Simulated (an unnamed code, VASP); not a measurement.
**GaP in VASP and in the unnamed code**

```
P Ga
1.0
     3.89267    0.00000    0.00000
    -1.94634    3.37116    0.00000
     0.00000    0.00000   25.32966
P Ga
4 4
Cartesian
  0.0000 0.0000 7.5000
  0.0000 2.2474 10.6784
  1.9463 1.1237 13.8567
  0.0000 0.0000 17.0351
  0.0000 2.2474 8.2946
  1.9463 1.1237 11.4729
  0.0000 0.0000 14.6513
  0.0000 2.2474 17.8297
```

Alike in both runs: task single point; functional PBE; k mesh 9 × 9 × 1; occupations gaussian, width 0.05 eV; no spin polarisation.

```csv
,VASP,unnamed code
version,VASP 6.6.1,unnamed code
potentials or method,"VASP PAW PBE potentials, release 64 (P, Ga_d)","scalar-relativistic, plane waves, PAW"
plane-wave cutoff (eV),520,420
valence electrons in the cell,72,72
```

```tsv
	VASP	unnamed code	unnamed code less VASP
gap on the k mesh at the Fermi level (eV)	none	none	-
rms of the force components (eV/Å)	0.261	0.260	-0.0010
work function, face that differs most (eV)	3.70	3.70	-0.001
```

A gap of «none» marks a metal or a gap that the smearing closes.

Run times:

- unnamed code: 26 s of wall time on 1 thread of an Arm Neoverse V1, started by `dft run input.yaml --threads 1 --pin off --max-ram 2560MiB --backend cpu --events-out ev --progress --plain --runs-dir out`.

Each time is that of a single run on a shared host, so it is rough. A time includes anything else that the run computed. The unnamed code was a development build. These times show the scale of the cost.
